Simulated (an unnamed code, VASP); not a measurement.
Os3Br in VASP and in the unnamed code

Contents of INCAR:

```
PREC     = Accurate       # precision mode
ENCUT    = 600            # plane-wave cutoff, eV
EDIFF    = 1E-6           # SCF threshold, eV
ISMEAR   = 0              # smearing method
SIGMA    = 0.1            # smearing width, eV
LREAL    = False          # projectors in reciprocal space
LASPH    = True           # aspherical terms in the spheres
NELM     = 60             # most SCF steps
ALGO     = Normal         # electronic algorithm
ISIF     = 3              # what is computed and relaxed
LWAVE    = False          # write WAVECAR
LCHARG   = False          # write CHGCAR
GGA      = PE             # functional
IBRION   = 2              # ionic algorithm
NSW      = 90             # ionic steps
EDIFFG   = -0.04          # ionic threshold
```

KPOINTS

```
regular mesh
0
Gamma
  4 4 4
```

Contents of POSCAR:

```
Os3Br
1.0
    4.0819265510      0.0000000000      0.0000000000
    0.0000000000      4.0819265510      0.0000000000
    0.0000000000      0.0000000000      4.0819265510
Os Br
3 1
Direct
    0.0000000000      0.5000000000      0.5000000000
    0.5000000000      0.0000000000      0.5000000000
    0.5000000000      0.5000000000      0.0000000000
    0.0000000000      0.0000000000      0.0000000000
```

Input for the unnamed code:

```yaml
crystal:
  lattice:
    - [4.081926551, 0.0, 0.0]
    - [0.0, 4.081926551, 0.0]
    - [0.0, 0.0, 4.081926551]
  atoms:
    - { symbol: Os, position: [0.0, 0.5, 0.5] }
    - { symbol: Os, position: [0.5, 0.0, 0.5] }
    - { symbol: Os, position: [0.5, 0.5, 0.0] }
    - { symbol: Br, position: [0.0, 0.0, 0.0] }
basis:
  ecutwfc: 420
kpoints:
  mp_grid: { grid: [4, 4, 4] }
hamiltonian:
  xc: pbe
scf:
  occupations: { method: gaussian, width: 0.1 }
  lower_state_search: "off"
output:
  forces: true
  stress: true
  eigenvalues: true
relax:
  adjacent_minimum: "off"
  f_tol: 0.04
  max_steps: 70
  cell: { stress_tol: 0.4 }
```

Alike in both runs: task relaxation of cell and atoms; functional PBE; k mesh 4 × 4 × 4; occupations gaussian, width 0.1 eV; no spin polarisation.

```csv
,VASP,unnamed code
version,VASP 6.6.1,unnamed code
potentials or method,"VASP PAW PBE potentials, release 64 (Os, Br)","scalar-relativistic, plane waves, PAW"
plane-wave cutoff (eV),600,420
valence electrons in the cell,31,55
```

|  | VASP | unnamed code | unnamed code less VASP |
| --- | --- | --- | --- |
| gap on the k mesh at the Fermi level, each at its own relaxed structure (eV) | none | none | - |
| relaxed volume (Å³/atom) | 15.45 | 15.43 | -0.019 |
| relaxed length of the cell vector where the two differ most in proportion (Å) | 3.954 | 3.952 | -0.0016 |

A gap of «none» marks a metal or a gap that the smearing closes. VASP's potentials hold 31 valence electrons a cell and the unnamed code's 55, so a difference there can come from the potentials and not from the codes.

The k mesh is coarse, so the values compare programs but aren't converged. Spin-orbit coupling is off throughout.

Run times:

- unnamed code: 4.1 s of wall time on 1 thread of an Intel Xeon 6975P-C (Granite Rapids), started by `dft run input.yaml --threads 1 --pin off --max-ram 2560MiB --backend cpu --events-out ev --progress --plain --runs-dir out`.

Each time is that of a single run on a shared host, so it is rough. The unnamed code's time covers its whole relaxation, of 5 steps. The unnamed code was a development build.
